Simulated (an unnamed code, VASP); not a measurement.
Two plane-wave programs on MgCu14

```
CELL_PARAMETERS angstrom
3.84907 2.22226 0.00000
-3.84907 2.22226 0.00000
0.00000 0.00000 20.38070
ATOMIC_POSITIONS crystal
Cu 0.99928 0.00000 0.29204
Cu 0.33405 0.66739 0.29204
Cu 0.66667 0.33261 0.29204
Cu 0.32776 0.00000 0.39373
Cu 0.66667 0.66109 0.39373
Cu 0.00557 0.33891 0.39373
Cu 0.00000 0.66667 0.50000
Cu 0.33333 0.33333 0.50000
Cu 0.00557 0.00000 0.60627
Cu 0.32776 0.66109 0.60627
Cu 0.66667 0.33891 0.60627
Cu 0.33405 0.00000 0.70796
Cu 0.66667 0.66739 0.70796
Cu 0.99928 0.33261 0.70796
Mg 0.66667 0.00000 0.50000
```

Alike in both runs: functional PBE; k mesh 6 × 6 × 1; occupations methfessel-paxton of order 1, width 0.1 eV; no spin polarisation.

The unnamed code relaxed the structure, and its values are those at the end. VASP's run is a single point on that final structure, the one shown.

|  | VASP | unnamed code |
| --- | --- | --- |
| version | VASP 6.6.1 | unnamed code |
| potentials or method | VASP PAW PBE potentials, release 64 (Cu, Mg) | scalar-relativistic, plane waves, PAW |
| plane-wave cutoff (eV) | 520 | 420 |
| valence electrons in the cell | 156 | 276 |

The unnamed code gave:

| Property | Result |
| --- | --- |
| gap on the k mesh at the Fermi level (eV) | none |
| rms of the force components (eV/Å) | 0.007 |

Which values does VASP return?

gap on the k mesh at the Fermi level (eV): none; rms of the force components (eV/Å): 0.011.

A gap of «none» marks a metal or a gap that the smearing closes. VASP's potentials hold 156 valence electrons a cell and the unnamed code's 276, so a difference there can come from the potentials and not from the codes. The unnamed code's warnings: structure snapped to symmetry, vacuum density over bound.

How long it took:

|  | unnamed code | VASP |
| --- | --- | --- |
| wall time | 40 s | not given |
| run on | 4 threads | 1 core |
| processor | Intel Xeon Platinum 8375C (Ice Lake) | Intel Xeon 8259CL |
| launch command | `dft run input.yaml --threads 4 --pin off --max-ram 10240MiB --backend cpu --events-out ev --progress --plain --runs-dir out` | `mpirun -np 1 vasp_std > vasp.out` |

Each time is that of a single run on a host shared with other jobs, which can slow it. The unnamed code's time covers its whole relaxation, of 3 steps. The unnamed code was a development build. These times show the scale of the cost.
